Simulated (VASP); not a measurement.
# ZrTe3Pd (P2_1/m) in VASP: single point with PBE

Aim: the single point of ZrTe3Pd with PBE.

Program: VASP 6.6.1. These are calculated values, not measurements. Logs are shortened: lines on timing, memory, paths and dates and some standing lists are left out, and cuts for length are marked.

**1. The cell of the first run**

The structure is monoclinic, space group P2_1/m (No. 11). Conventional cell: a = 6.253 Å, b = 3.992 Å, c = 10.985 Å, α = 90.00°, β = 104.87°, γ = 90.00°. Zr (site symmetry m) has 8 Te at 2.96 to 3.37 Å and 1 Pd at 2.98 Å and 2 Zr at 3.99 Å within 4.0 Å. Within 3.8 Å of Te (site symmetry m) lie 3 Pd at 2.69 to 3.75 Å and 2 Zr at 3.03 Å and 4 Te at 3.11 to 3.66 Å. Within 3.6 Å of Te (site symmetry m) lie 3 Pd at 2.73 to 3.04 Å and 2 Zr at 3.00 Å and 2 Te at 3.11 to 3.15 Å. Te (site symmetry m) has 4 Zr at 2.96 to 3.37 Å and 12 Te at 3.66 to 4.15 Å within 4.2 Å. Pd (site symmetry m) has 5 Te at 2.69 to 3.04 Å and 2 Pd at 2.79 Å and 1 Zr at 2.98 Å within 3.6 Å.

**2. Single point, PBE**

Contents of INCAR:

```
ALGO = Normal
EDIFF = 1E-6
ENCUT = 520
GGA = PE
ISIF = 2
ISMEAR = 0
LASPH = True
LCHARG = True
LELF = True
LREAL = False
LVHAR = True
LWAVE = False
NBANDS = 51
NELM = 60
PREC = Accurate
SIGMA = 0.1
```

Contents of KPOINTS:

```
k-points
0
Gamma
  6 8 4
```

Contents of POSCAR:

```
ZrTe3Pd
1.0
    6.2531279040      0.0000000000     -0.0606014663
    0.0000000000      3.9923410066      0.0000000000
   -2.7166087660      0.0000000000     10.6438780130
Zr Te Pd
2 6 2
Direct
    0.1918982821      0.7500000000      0.3442597456
    0.8081017179      0.2500000000      0.6557402544
    0.3853745038      0.2500000000      0.1945417292
    0.8841249629      0.2500000000      0.1849179592
    0.6146254962      0.7500000000      0.8054582708
    0.1158750371      0.7500000000      0.8150820408
    0.2694568669      0.2500000000      0.5500879553
    0.7305431331      0.7500000000      0.4499120447
    0.8629625764      0.2500000000      0.9334743786
    0.1370374236      0.7500000000      0.0665256214
```

Potentials or basis: VASP PAW PBE potentials, release 64 (Zr_sv, Te, Pd).

Started as:

```sh
> cat potpaw_PBE.64/Zr_sv/POTCAR potpaw_PBE.64/Te/POTCAR potpaw_PBE.64/Pd/POTCAR > POTCAR
> mpirun -np 1 vasp_std > vasp.out
```

OUTCAR:

```text
EDIFF = 1E-6
   ENCUT = 520
   GGA = PE
   ISIF = 2
   ISMEAR = 0
   LASPH = True
   LREAL = False
   NELM = 60
   PREC = Accurate

 ion  position               nearest neighbor table
   1  0.192  0.750  0.344-   7 2.96   7 2.96  10 2.98   4 3.00   4 3.00   3 3.03   3 3.03   8 3.27
                             8 3.37
   2  0.808  0.250  0.656-   8 2.96   8 2.96   9 2.98   6 3.00   6 3.00   5 3.03   5 3.03   7 3.27
                             7 3.37
   3  0.385  0.250  0.195-  10 2.69  10 2.69   1 3.03   1 3.03   4 3.11   4 3.15   8 3.66   8 3.66

   4  0.884  0.250  0.185-   9 2.73   1 3.00   1 3.00  10 3.04  10 3.04   3 3.11   3 3.15
   5  0.615  0.750  0.805-   9 2.69   9 2.69   2 3.03   2 3.03   6 3.11   6 3.15   7 3.66   7 3.66

   6  0.116  0.750  0.815-  10 2.73   2 3.00   2 3.00   9 3.04   9 3.04   5 3.11   5 3.15
   7  0.269  0.250  0.550-   1 2.96   1 2.96   2 3.27   2 3.37   5 3.66   5 3.66
   8  0.731  0.750  0.450-   2 2.96   2 2.96   1 3.27   1 3.37   3 3.66   3 3.66
   9  0.863  0.250  0.933-   5 2.69   5 2.69   4 2.73  10 2.79  10 2.79   2 2.98   6 3.04   6 3.04

  10  0.137  0.750  0.067-   3 2.69   3 2.69   6 2.73   9 2.79   9 2.79   1 2.98   4 3.04   4 3.04

  LATTYP: Found a simple monoclinic cell.
 ALAT       =     6.2534215532
 B/A-ratio  =     0.6384250562
 C/A-ratio  =     1.7566519955
 COS(beta)  =    -0.2566780460

  Lattice vectors:

 A1 = (   6.2531279040,   0.0000000000,  -0.0606014663)
 A2 = (   0.0000000000,   3.9923410066,   0.0000000000)
 A3 = (  -2.7166087660,   0.0000000000,  10.6438780130)

Analysis of symmetry for initial positions (statically):
=====================================================================
 Subroutine PRICEL returns:
 Original cell was already a primitive cell.

 Routine SETGRP: Setting up the symmetry group for a
 simple monoclinic supercell.

 Subroutine GETGRP returns: Found  4 space group operations
 (whereof  2 operations were pure point group operations)
 out of a pool of  4 trial point group operations.

The static configuration has the point symmetry S_2 .
 The point group associated with its full space group is C_2h.

Analysis of symmetry for dynamics (positions and initial velocities):
=====================================================================
 Subroutine PRICEL returns:
 Original cell was already a primitive cell.

 Routine SETGRP: Setting up the symmetry group for a
 simple monoclinic supercell.

 Subroutine GETGRP returns: Found  4 space group operations
 (whereof  2 operations were pure point group operations)
 out of a pool of  4 trial point group operations.

The dynamic configuration has the point symmetry S_2 .
 The point group associated with its full space group is C_2h.

 Subroutine INISYM returns: Found  4 space group operations
 (whereof  2 operations are pure point group operations),
 and found     1 'primitive' translations

----------------------------------------------------------------------------------------

                                     Primitive cell

  volume of cell :     265.0631

  direct lattice vectors                    reciprocal lattice vectors
     6.253127904  0.000000000 -0.060601466     0.160316510  0.000000000  0.040917158
     0.000000000  3.992341007  0.000000000     0.000000000  0.250479605  0.000000000
    -2.716608766  0.000000000 10.643878013     0.000912770  0.000000000  0.094183684

  length of vectors
     6.253421553  3.992341007 10.985085450     0.165455725  0.250479605  0.094188107

  position of ions in fractional coordinates (direct lattice)
     0.191898282  0.750000000  0.344259746
     0.808101718  0.250000000  0.655740254
     0.385374504  0.250000000  0.194541729
     0.884124963  0.250000000  0.184917959
     0.614625496  0.750000000  0.805458271
     0.115875037  0.750000000  0.815082041
     0.269456867  0.250000000  0.550087955
     0.730543133  0.750000000  0.449912045
     0.862962576  0.250000000  0.933474379
     0.137037424  0.750000000  0.066525621

  ion indices of the primitive-cell ions
   primitive index   ion index
                 1           1
                 2           2
                 3           3
                 4           4
                 5           5
                 6           6
                 7           7
                 8           8
                 9           9
                10          10

----------------------------------------------------------------------------------------

 KPOINTS: k-points

Automatic generation of k-mesh.
 Grid dimensions read from file:
 generate k-points for:    6    8    4

 Generating k-lattice:

  Cartesian coordinates                     Fractional coordinates (reciprocal lattice)
     0.026719418  0.000000000  0.006819526     0.166666667  0.000000000  0.000000000
     0.000000000  0.031309951  0.000000000     0.000000000  0.125000000  0.000000000
     0.000228193  0.000000000  0.023545921     0.000000000  0.000000000  0.250000000

  Length of vectors
     0.027575954  0.031309951  0.023547027

  Shift w.r.t. Gamma in fractional coordinates (k-lattice)
     0.000000000  0.000000000  0.000000000

 Subroutine IBZKPT returns following result:
 ===========================================

 Found     70 irreducible k-points:

 Following reciprocal coordinates:
            Coordinates               Weight
  0.000000  0.000000  0.000000      1.000000
  0.166667  0.000000 -0.000000      2.000000
  0.333333  0.000000  0.000000      2.000000
  0.500000  0.000000 -0.000000      1.000000
  0.000000  0.125000  0.000000      2.000000
  0.166667  0.125000 -0.000000      4.000000
[... 16 lines left out ...]
  0.333333  0.000000  0.250000      2.000000
  0.500000  0.000000  0.250000      2.000000
 [... further k-points ...]
   k-points           NKPTS =     70   k-points in BZ     NKDIM =     70   number of bands    NBANDS=     51
   number of dos      NEDOS =    301   number of ions     NIONS =     10
   total plane-waves  NPLWV = 120960
   dimension x,y,z NGX =    48 NGY =   30 NGZ =   84
   dimension x,y,z NGXF=    96 NGYF=   60 NGZF=  168
   ions per type =               2   6   2
   NGX,Y,Z   is equivalent  to a cutoff of  12.76, 12.49, 12.71 a.u.
   NGXF,Y,Z  is equivalent  to a cutoff of  25.52, 24.98, 25.42 a.u.
 SYSTEM =  unknown system
   PREC   = accura    normal or accurate (medium, high low for compatibility)
   ISTART =      0    job   : 0-new  1-cont  2-samecut
   ICHARG =      2    charge: 1-file 2-atom 10-const
   ISPIN  =      1    spin polarized calculation?
   LNONCOLLINEAR =      F non collinear calculations
   LSORBIT =      F    spin-orbit coupling
   LASPH  =      T    aspherical Exc in radial PAW
   ENCUT  =  520.0 eV  38.22 Ry    6.18 a.u.  11.63  7.42 20.42*2*pi/ulx,y,z
   NELM   =     60;   NELMIN=  2; NELMDL= -5     # of ELM steps
   EDIFF  = 0.1E-05   stopping-criterion for ELM
   LREAL  =      F    real-space projection
   EDIFFG = 0.1E-04   stopping-criterion for IOM
   NSW    =      0    number of steps for IOM
   IBRION =     -1    ionic relax: 0-MD 1-quasi-New 2-CG
   NFREE  =      0    steps in history (QN), initial steepest desc. (CG)
   ISIF   =      2    stress and relaxation
   ISYM   =      2    0-nonsym 1-usesym 2-fastsym
   POTIM  = 0.5000    time-step for ionic-motion
   TEBEG  =    0.0;   TEEND  =   0.0 temperature during run
   PSTRESS=    0.0 pullay stress
   NELECT =      80.0000    total number of electrons
   NUPDOWN=      -1.0000    fix difference up-down
   EMIN   =  10.00;   EMAX   =-10.00  energy-range for DOS
   EFERMI =   0.00;   METHOD = LEGACY
   ISMEAR =     0;   SIGMA  =   0.10  broadening in eV -4-tet -1-fermi 0-gaus
   EFERMI_NEDOS =   21; number of points for ismear=-14 and -15
   IALGO  =     38    algorithm
   IMIX   =      4    mixing-type and parameters
     AMIX     =   0.40;   BMIX     =  1.00
     AMIX_MAG =   1.60;   BMIX_MAG =  1.00
  volume/ion in A,a.u.               =      26.51       178.87
  Fermi-wavevector in a.u.,A,eV,Ry     =   1.098133  2.075171 16.407222  1.205897
  Thomas-Fermi vector in A             =   2.234506
   LORBIT       =      0    0 simple, 1 ext, 2 COOP (PROOUT), +10 PAW based schemes
   GGA     = PE    functional components
   LHFCALC =     F    Hartree Fock is set to
   AEXX    =    0.0000 exact exchange contribution
   IVDW    =     0    specifies the selected vdW correction
   LEPSILON=     F    determine dielectric tensor
   LRPA    =     F    only Hartree local field effects (RPA)
 non-spin polarized calculation
 Gauss-broadening in eV      SIGMA  =   0.10
  energy-cutoff  :      520.00
  volume of cell :      265.06
 maximum number of plane-waves:      7176
 NGX is ok and might be reduce to    48

 number of electron      79.9999995 magnetization

 Free energy of the ion-electron system (eV)
  ---------------------------------------------------
  ext. energy  EPLUGINS =         0.00000000
  ---------------------------------------------------
  free energy    TOTEN  =       -52.63464507 eV

  energy without entropy =      -52.62439001  energy(sigma->0) =      -52.62951754

 E-fermi :   7.5067     XC(G=0): -10.0648

 val. band max:        7.5039725264   @ k =   0.3333   0.0000   0.0000
 cond. band min:       7.5105018698   @ k =  -0.3333   0.1250   0.2500
 fundamental gap:      0.0065293433
 Fermi energy:         7.5066956195

 k-point     1 :       0.0000    0.0000    0.0000
  band No.  band energies     occupation
      1     -42.0979      2.00000
      2     -42.0977      2.00000
      3     -20.1468      2.00000
      4     -20.1438      2.00000
      5     -20.0972      2.00000
      6     -20.0903      2.00000
[... 43 lines left out ...]
     50      10.4434      0.00000
     51      10.4553      0.00000
[... 1240 lines left out ...]
     50      10.3793      0.00000
     51      10.5533      0.00000

 [... further k-points ...]

------------------------ aborting loop because EDIFF is reached ----------------------------------------

  FORCE on cell =-STRESS in cart. coord.  units (eV):
  Direction    XX          YY          ZZ          XY          YZ          ZX
  --------------------------------------------------------------------------------------
  -------------------------------------------------------------------------------------
  Total       -0.0752055     -0.0465889     -0.0411779      0.0000000      0.0000000     -0.0043016
  in kB       -0.4545804     -0.2816075     -0.2489006      0.0000000      0.0000000     -0.0260013
  external PRESSURE =      -0.3283628 kB  Pullay stress =       0.0000000 kB

 VOLUME and BASIS-vectors are now :
 -----------------------------------------------------------------------------
  energy-cutoff  :      520.00
  volume of cell :      265.06
      direct lattice vectors                 reciprocal lattice vectors
     6.253127904  0.000000000 -0.060601466     0.160316510  0.000000000  0.040917158
     0.000000000  3.992341007  0.000000000     0.000000000  0.250479605  0.000000000
    -2.716608766  0.000000000 10.643878013     0.000912770  0.000000000  0.094183684

 POSITION                                       TOTAL-FORCE (eV/Angst)
 -----------------------------------------------------------------------------------
      0.26475      2.99426      3.65263        -0.001627      0.000000      0.000053
      3.27177      0.99809      6.93065         0.001627      0.000000     -0.000053
      1.88130      0.99809      2.04732         0.010459      0.000000     -0.008218
      5.02620      0.99809      1.91466        -0.011227      0.000000     -0.010141
      1.65522      2.99426      8.53595        -0.010459      0.000000      0.008218
     -1.48968      2.99426      8.66861         0.011227     -0.000000      0.010141
      0.19057      0.99809      5.83874        -0.000639      0.000000      0.007004
      3.34594      2.99426      4.74454         0.000639      0.000000     -0.007004
      2.86033      0.99809      9.88349        -0.004337      0.000000      0.000108
      0.67619      2.99426      0.69979         0.004337     -0.000000     -0.000108
 -----------------------------------------------------------------------------------
    total drift:                               -0.000000     -0.000000     -0.000000

  FREE ENERGIE OF THE ION-ELECTRON SYSTEM (eV)
  ---------------------------------------------------
  free  energy   TOTEN  =       -52.6346450698 eV

  energy  without entropy=      -52.6243900064  energy(sigma->0) =      -52.62951754
```

Run time: 27 min. Hardware: 1 thread of AMD EPYC (Zen 3), shared host; peak memory 0.87 GiB.

What came out:

```
Free energy            : -52.6346 eV
Pressure               : 0.0 GPa
Largest force          : 0.015 eV/Å
Band gap on the k mesh : zero (bands 40 and 41 overlap by 1.08 eV)
```

Forces on the atoms (eV/Å):
```
Zr  -0.002  0.000  0.000
Zr   0.002  0.000  0.000
Te   0.010  0.000 -0.008
Te  -0.011  0.000 -0.010
Te  -0.010  0.000  0.008
Te   0.011  0.000  0.010
Te  -0.001  0.000  0.007
Te   0.001  0.000 -0.007
Pd  -0.004  0.000  0.000
Pd   0.004  0.000  0.000
```

Caveat: spin-orbit coupling is left out, which moves the levels of the heavy elements.
